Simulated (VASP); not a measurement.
# VMoN2 (P6/mmm) in VASP: single point with PBE

Aim: the single point of VMoN2 with PBE.

All numbers are computed with VASP 6.6.1; they aren't measurements. Logs are shortened: lines on timing, memory, paths and dates and some standing lists are left out, and cuts for length are marked.

## (1) The cell of the first run

The structure is hexagonal, space group P6/mmm (No. 191). The conventional cell has a = 3.486 Å, b = 3.486 Å, c = 4.886 Å, α = 90.00°, β = 90.00°, γ = 120.00°. Within 2.7 Å of V (site symmetry 6/mmm) lie 6 N at 2.01 Å and 2 Mo at 2.44 Å. Within 3.2 Å of Mo (site symmetry 6/mmm) lie 2 V at 2.44 Å and 12 N at 3.17 Å. Within 2.7 Å of N (site symmetry -6m2) lie 3 N at 2.01 Å and 3 V at 2.01 Å.

The cell was generated, and may not be a known phase.

## (2) Single point, PBE, collinear spin, ferromagnetic start

Input file INCAR:

```
SYSTEM = VMoN2
PREC = Accurate
ENCUT = 600
EDIFF = 1E-6
ISMEAR = 0
SIGMA = 0.15
LREAL = .FALSE.
LASPH = .TRUE.
NELM = 200
ALGO = Normal
ISIF = 2
LWAVE = .FALSE.
LCHARG = .FALSE.
ISPIN = 2
MAGMOM = 2 1 0 0
LORBIT = 11
LMAXMIX = 4
GGA = PE
NBANDS = 30
GGA_COMPAT = .FALSE.
```

Input file KPOINTS:

```
Automatic mesh
0
G
  4 4 3
  0 0 0
```

Input file POSCAR:

```
VMoN2
1.0
    3.4856027005      0.0000000000      0.0000000000
   -1.7428013503      3.0186204862      0.0000000000
    0.0000000000      0.0000000000      4.8863765216
V Mo N
1 1 2
Direct
    0.0000000000      0.0000000000      0.0000000000
    0.0000000000      0.0000000000      0.5000000000
    0.3333333333      0.6666666667      0.0000000000
    0.6666666667      0.3333333333      0.0000000000
```

Potentials or basis: VASP PAW PBE potentials, release 64 (V_sv, Mo_sv, N).

Run with:

```console
$ cat potpaw_PBE.64/V_sv/POTCAR potpaw_PBE.64/Mo_sv/POTCAR potpaw_PBE.64/N/POTCAR > POTCAR
$ mpirun -np 1 vasp_std > vasp.out
```

OUTCAR:

```text
SYSTEM = VMoN2
   PREC = Accurate
   ENCUT = 600
   EDIFF = 1E-6
   ISMEAR = 0
   LREAL = .FALSE.
   LASPH = .TRUE.
   NELM = 200
   ISIF = 2
   ISPIN = 2
   LORBIT = 11
   GGA = PE

 ion  position               nearest neighbor table
   1  0.000  0.000  0.000-   3 2.01   4 2.01   4 2.01   3 2.01   4 2.01   3 2.01   2 2.44   2 2.44

   2  0.000  0.000  0.500-   1 2.44   1 2.44
   3  0.333  0.667  0.000-   1 2.01   1 2.01   1 2.01
   4  0.667  0.333  0.000-   1 2.01   1 2.01   1 2.01

  LATTYP: Found a hexagonal cell.
 ALAT       =     3.4856027005
 C/A-ratio  =     1.4018742070

  Lattice vectors:

 A1 = (   3.4856027005,   0.0000000000,   0.0000000000)
 A2 = (  -1.7428013503,   3.0186204862,   0.0000000000)
 A3 = (   0.0000000000,   0.0000000000,   4.8863765216)

Analysis of symmetry for initial positions (statically):
=====================================================================
 Subroutine PRICEL returns:
 Original cell was already a primitive cell.

 Routine SETGRP: Setting up the symmetry group for a
 hexagonal supercell.

 Subroutine GETGRP returns: Found 24 space group operations
 (whereof 24 operations were pure point group operations)
 out of a pool of 24 trial point group operations.

The static configuration has the point symmetry D_6h.

Analysis of symmetry for dynamics (positions and initial velocities):
=====================================================================
 Subroutine PRICEL returns:
 Original cell was already a primitive cell.

 Routine SETGRP: Setting up the symmetry group for a
 hexagonal supercell.

 Subroutine GETGRP returns: Found 24 space group operations
 (whereof 24 operations were pure point group operations)
 out of a pool of 24 trial point group operations.

The dynamic configuration has the point symmetry D_6h.

Analysis of structural, dynamic, and magnetic symmetry:
=====================================================================
 Subroutine PRICEL returns:
 Original cell was already a primitive cell.

 Routine SETGRP: Setting up the symmetry group for a
 hexagonal supercell.

 Subroutine GETGRP returns: Found 24 space group operations
 (whereof 24 operations were pure point group operations)
 out of a pool of 24 trial point group operations.

The overall configuration has the point symmetry D_6h.

 Subroutine INISYM returns: Found 24 space group operations
 (whereof 24 operations are pure point group operations),
 and found     1 'primitive' translations

----------------------------------------------------------------------------------------

                                     Primitive cell

  volume of cell :      51.4130

  direct lattice vectors                    reciprocal lattice vectors
     3.485602700  0.000000000  0.000000000     0.286894430  0.165638576  0.000000000
    -1.742801350  3.018620486  0.000000000     0.000000000  0.331277153  0.000000000
     0.000000000  0.000000000  4.886376522     0.000000000  0.000000000  0.204650623

  length of vectors
     3.485602700  3.485602701  4.886376522     0.331277153  0.331277153  0.204650623

  position of ions in fractional coordinates (direct lattice)
     0.000000000  0.000000000  0.000000000
     0.000000000  0.000000000  0.500000000
     0.333333333  0.666666667  0.000000000
     0.666666667  0.333333333  0.000000000

  ion indices of the primitive-cell ions
   primitive index   ion index
                 1           1
                 2           2
                 3           3
                 4           4

----------------------------------------------------------------------------------------

 KPOINTS: Automatic mesh

Automatic generation of k-mesh.
 Grid dimensions read from file:
 generate k-points for:    4    4    3

 Generating k-lattice:

  Cartesian coordinates                     Fractional coordinates (reciprocal lattice)
     0.071723608  0.041409644  0.000000000     0.250000000  0.000000000  0.000000000
     0.000000000  0.082819288  0.000000000     0.000000000  0.250000000  0.000000000
     0.000000000  0.000000000  0.068216874     0.000000000  0.000000000  0.333333333

  Length of vectors
     0.082819288  0.082819288  0.068216874

  Shift w.r.t. Gamma in fractional coordinates (k-lattice)
     0.000000000  0.000000000  0.000000000

 Subroutine IBZKPT returns following result:
 ===========================================

 Found      8 irreducible k-points:

 Following reciprocal coordinates:
            Coordinates               Weight
  0.000000  0.000000  0.000000      1.000000
  0.250000  0.000000  0.000000      6.000000
  0.500000  0.000000  0.000000      3.000000
  0.250000  0.250000  0.000000      6.000000
  0.000000  0.000000  0.333333      2.000000
  0.250000  0.000000  0.333333     12.000000
  0.500000  0.000000  0.333333      6.000000
  0.250000  0.250000  0.333333     12.000000
   k-points           NKPTS =      8   k-points in BZ     NKDIM =      8   number of bands    NBANDS=     30
   number of dos      NEDOS =    301   number of ions     NIONS =      4
   total plane-waves  NPLWV =  31360
   dimension x,y,z NGX =    28 NGY =   28 NGZ =   40
   dimension x,y,z NGXF=    56 NGYF=   56 NGZF=   80
   ions per type =               1   1   2
   NGX,Y,Z   is equivalent  to a cutoff of  13.35, 13.35, 13.61 a.u.
   NGXF,Y,Z  is equivalent  to a cutoff of  26.71, 26.71, 27.22 a.u.
 SYSTEM =  VMoN2
   PREC   = accura    normal or accurate (medium, high low for compatibility)
   ISTART =      0    job   : 0-new  1-cont  2-samecut
   ICHARG =      2    charge: 1-file 2-atom 10-const
   ISPIN  =      2    spin polarized calculation?
   LNONCOLLINEAR =      F non collinear calculations
   LSORBIT =      F    spin-orbit coupling
   LASPH  =      T    aspherical Exc in radial PAW
   ENCUT  =  600.0 eV  44.10 Ry    6.64 a.u.   6.96  6.96  9.76*2*pi/ulx,y,z
   NELM   =    200;   NELMIN=  2; NELMDL= -5     # of ELM steps
   EDIFF  = 0.1E-05   stopping-criterion for ELM
   LREAL  =      F    real-space projection
   EDIFFG = 0.1E-04   stopping-criterion for IOM
   NSW    =      0    number of steps for IOM
   IBRION =     -1    ionic relax: 0-MD 1-quasi-New 2-CG
   NFREE  =      0    steps in history (QN), initial steepest desc. (CG)
   ISIF   =      2    stress and relaxation
   ISYM   =      2    0-nonsym 1-usesym 2-fastsym
   POTIM  = 0.5000    time-step for ionic-motion
   TEBEG  =    0.0;   TEEND  =   0.0 temperature during run
   PSTRESS=    0.0 pullay stress
   NELECT =      37.0000    total number of electrons
   NUPDOWN=      -1.0000    fix difference up-down
   EMIN   =  10.00;   EMAX   =-10.00  energy-range for DOS
   EFERMI =   0.00;   METHOD = LEGACY
   ISMEAR =     0;   SIGMA  =   0.15  broadening in eV -4-tet -1-fermi 0-gaus
   EFERMI_NEDOS =   21; number of points for ismear=-14 and -15
   IALGO  =     38    algorithm
   IMIX   =      4    mixing-type and parameters
     AMIX     =   0.40;   BMIX     =  1.00
     AMIX_MAG =   1.60;   BMIX_MAG =  1.00
  volume/ion in A,a.u.               =      12.85        86.74
  Fermi-wavevector in a.u.,A,eV,Ry     =   1.467070  2.772361 29.283760  2.152296
  Thomas-Fermi vector in A             =   2.582732
   LORBIT       =     11    0 simple, 1 ext, 2 COOP (PROOUT), +10 PAW based schemes
   GGA     = PE    functional components
   LHFCALC =     F    Hartree Fock is set to
   AEXX    =    0.0000 exact exchange contribution
   IVDW    =     0    specifies the selected vdW correction
   LEPSILON=     F    determine dielectric tensor
   LRPA    =     F    only Hartree local field effects (RPA)
 spin polarized calculation
 Gauss-broadening in eV      SIGMA  =   0.15
  energy-cutoff  :      600.00
  volume of cell :       51.41
 maximum number of plane-waves:      1727
 NGX is ok and might be reduce to    28

 number of electron      37.0000000 magnetization       0.0005088

 Free energy of the ion-electron system (eV)
  ---------------------------------------------------
  ext. energy  EPLUGINS =         0.00000000
  ---------------------------------------------------
  free energy    TOTEN  =       -29.64784429 eV

  energy without entropy =      -29.60329994  energy(sigma->0) =      -29.62557211

 E-fermi :   7.2600     XC(G=0): -11.8095

 val. band max:        7.1770107524   @ k =   0.0000   0.0000   0.3333
 cond. band min:       7.2650124876   @ k =   0.0000   0.0000   0.0000
 fundamental gap:      0.0880017352
 Fermi energy:         7.2599604559

 spin component 1

 k-point     1 :       0.0000    0.0000    0.0000
  band No.  band energies     occupation
      1     -56.7025      1.00000
      2     -53.5605      1.00000
      3     -30.8472      1.00000
      4     -30.5519      1.00000
      5     -30.5519      1.00000
      6     -27.5752      1.00000
[... 253 lines left out ...]
     29      16.0929      0.00000
     30      16.7629      0.00000
 Fermi energy:         7.2599604559

 spin component 2

 k-point     1 :       0.0000    0.0000    0.0000
  band No.  band energies     occupation
      1     -56.7031      1.00000
      2     -53.5598      1.00000
      3     -30.8478      1.00000
      4     -30.5524      1.00000
      5     -30.5524      1.00000
      6     -27.5742      1.00000
[... 253 lines left out ...]
     29      16.0936      0.00000
     30      16.7629      0.00000

------------------------ aborting loop because EDIFF is reached ----------------------------------------

  FORCE on cell =-STRESS in cart. coord.  units (eV):
  Direction    XX          YY          ZZ          XY          YZ          ZX
  --------------------------------------------------------------------------------------
  -------------------------------------------------------------------------------------
  Total        0.0741451      0.0741451      0.0030099     -0.0000000     -0.0000000      0.0000000
  in kB        2.3105720      2.3105720      0.0937974     -0.0000000     -0.0000000      0.0000000
  external PRESSURE =       1.5716471 kB  Pullay stress =       0.0000000 kB

 VOLUME and BASIS-vectors are now :
 -----------------------------------------------------------------------------
  energy-cutoff  :      600.00
  volume of cell :       51.41
      direct lattice vectors                 reciprocal lattice vectors
     3.485602700  0.000000000  0.000000000     0.286894430  0.165638576  0.000000000
    -1.742801350  3.018620486  0.000000000     0.000000000  0.331277153  0.000000000
     0.000000000  0.000000000  4.886376522     0.000000000  0.000000000  0.204650623

 POSITION                                       TOTAL-FORCE (eV/Angst)
 -----------------------------------------------------------------------------------
      0.00000      0.00000      0.00000        -0.000000      0.000000      0.000000
      0.00000      0.00000      2.44319         0.000000      0.000000      0.000000
     -0.00000      2.01241      0.00000        -0.000000     -0.000000     -0.000000
      1.74280      1.00621      0.00000         0.000000     -0.000000      0.000000
 -----------------------------------------------------------------------------------
    total drift:                               -0.000000     -0.000000      0.000000

  FREE ENERGIE OF THE ION-ELECTRON SYSTEM (eV)
  ---------------------------------------------------
  free  energy   TOTEN  =       -29.6478442861 eV

  energy  without entropy=      -29.6032999383  energy(sigma->0) =      -29.62557211

 total charge

# of ion       s       p       d       tot
------------------------------------------
    1        2.344   6.318   3.274  11.935
    2        2.295   6.030   3.853  12.177
    3        1.345   2.198   0.000   3.543
    4        1.345   2.198   0.000   3.543
--------------------------------------------------
tot          7.328  16.744   7.127  31.198

 magnetization (x)

# of ion       s       p       d       tot
------------------------------------------
    1       -0.000  -0.000  -0.000  -0.001
    2        0.000   0.000   0.001   0.001
    3        0.000  -0.000   0.000  -0.000
    4        0.000  -0.000   0.000  -0.000
--------------------------------------------------
tot          0.000  -0.000   0.000   0.000
```

Run time: 63 s. Hardware: 1 thread of Intel Xeon 8481C, shared host; peak memory 0.21 GiB.

Results:

* Free energy: -29.6478 eV
* Pressure: 0.2 GPa
* Net moment: 0.00 μB per cell
* Valence electrons inside the program's atomic spheres: V 11.94; Mo 12.18; N 3.54

Stress tensor (GPa, compression positive):
```
0.23 0.00 0.00
0.00 0.23 0.00
0.00 0.00 0.01
```

Caveat: the k points lie up to 0.52 Å⁻¹ apart; the moments typed at the start vanished in this run.
